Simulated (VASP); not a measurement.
A run of VASP 6.6.1:

The input INCAR:

```
SYSTEM = Cl
PREC = Accurate ; ENCUT = 500
EDIFF = 1E-7 ; ISMEAR = -1
SIGMA = 0.05 ; LREAL = .FALSE.
LASPH = .TRUE. ; NELM = 120
ALGO = Normal ; ISIF = 3
LWAVE = .FALSE. ; LCHARG = .FALSE.
GGA = PS ; IBRION = 2
NSW = 32 ; EDIFFG = -0.005
PSTRESS = 780.0 ; GGA_COMPAT = .FALSE.
NELMIN = 4
```

Contents of KPOINTS:

```
Automatic mesh
0
G
  18 18 18
  0 0 0
```

POSCAR

```
Cl
1.0
    0.0000000000      1.7853892970      1.7853892970
    1.7853892970      0.0000000000      1.7853892970
    1.7853892970      1.7853892970      0.0000000000
Cl
1
Direct
    0.0000000000      0.0000000000      0.0000000000
```

Potentials or basis: VASP PAW PBE potentials, release 64 (Cl).

The run is started by

```console
$ cat potpaw_PBE.64/Cl/POTCAR > POTCAR
$ mpirun -np 1 vasp_std > vasp.out
```

Hardware: 1 thread of Intel Xeon 8481C, with other jobs on the host.

Problem. How long does it take, and how much memory?

Solution. It took 20 s on 1 thread of Intel Xeon 8481C, with other jobs on the host, peak memory 0.12 GiB. Counts: scf iterations 23, k points 195, ion steps 3.
